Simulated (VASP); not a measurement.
Here is a VASP 6.6.1 calculation.

Contents of INCAR:

```
SYSTEM = Cu2O
ALGO = Normal
EDIFF = 1E-8
ENCUT = 600
GGA = PS
GGA_COMPAT = .FALSE.
IBRION = 8
ISIF = 2
ISMEAR = 0
LASPH = .TRUE.
LCHARG = .TRUE.
LREAL = .FALSE.
LWAVE = .FALSE.
NBANDS = 37
NELM = 120
NSW = 1
PREC = Accurate
SIGMA = 0.05
```

Contents of KPOINTS:

```
k-points
0
G
  8 8 8
  0 0 0
```

File POSCAR:

```
Cu2O
1.0
    4.2223528011      0.0000000000      0.0000000000
    0.0000000000      4.2223528011      0.0000000000
    0.0000000000      0.0000000000      4.2223528011
Cu O
4 2
Direct
    0.2500000000      0.2500000000      0.2500000000
    0.2500000000      0.7500000000      0.7500000000
    0.7500000000      0.7500000000      0.2500000000
    0.7500000000      0.2500000000      0.7500000000
    0.0000000000      0.0000000000      0.0000000000
    0.5000000000      0.5000000000      0.5000000000
```

Potentials or basis: VASP PAW PBE potentials, release 64 (Cu, O).

Run with:

```console
$ cat potpaw_PBE.64/Cu/POTCAR potpaw_PBE.64/O/POTCAR > POTCAR
$ mpirun -np 1 vasp_std > vasp.out
```

(1) Predict the highest phonon frequency at Γ, LO-TO splitting left out.

Results:

(1) 661 cm⁻¹.

Timing: the PBEsol phonon run behind this needed 37 min of wall time on one MPI rank of virtual AMD Turin. The host was shared, so the time is rough.
